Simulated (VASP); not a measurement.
Write the native input for VASP 6.6.1 that does the following.

| Property | Result |
| --- | --- |
| Task | single point |
| Functional | LDA |
| Potentials or basis | VASP PAW LDA potentials, release 64 (I, Ag) |
| Cutoff | 500 eV |
| k mesh | 7 × 7 × 7 |
| Occupations | fermi-dirac, width 0.05 eV |
| Spin | no spin polarisation |
| Dipole correction | no |
| Further INCAR settings | ALGO = Normal; EDIFF = 1e-06; NBANDS = 16 |

The structure of AgI lies in POSCAR:

```
AgI
1.0
    0.0000000000      3.2365000000      3.2365000000
    3.2365000000      0.0000000000      3.2365000000
    3.2365000000      3.2365000000      0.0000000000
I Ag
1 1
Direct
    0.7500000000      0.7500000000      0.7500000000
    0.0000000000      0.0000000000      0.0000000000
```

One way to write it, as run:

INCAR

```
ALGO = Normal
EDIFF = 1E-6
ENCUT = 500
GGA = CA
GGA_COMPAT = F
ISIF = 2
ISMEAR = -1
LASPH = T
LCHARG = F
LREAL = F
LWAVE = F
NBANDS = 16
NELM = 120
PREC = Accurate
SIGMA = 0.05
```

KPOINTS

```
k-points
0
Gamma
  7 7 7
```

Potentials or basis: VASP PAW LDA potentials, release 64 (I, Ag).

Command:

```console
$ cat potpaw_LDA.64/I/POTCAR potpaw_LDA.64/Ag/POTCAR > POTCAR
$ mpirun -np 1 vasp_std > vasp.out
```

Results of the run:

```
Pressure               : -2.1 GPa
Band gap on the k mesh : 1.09 eV
```

Caveat: spin-orbit coupling is left out, which moves the levels of the heavy elements.

Run time: 32 s on 1 thread of Intel Xeon 8259CL (shared host), peak memory 0.18 GiB.
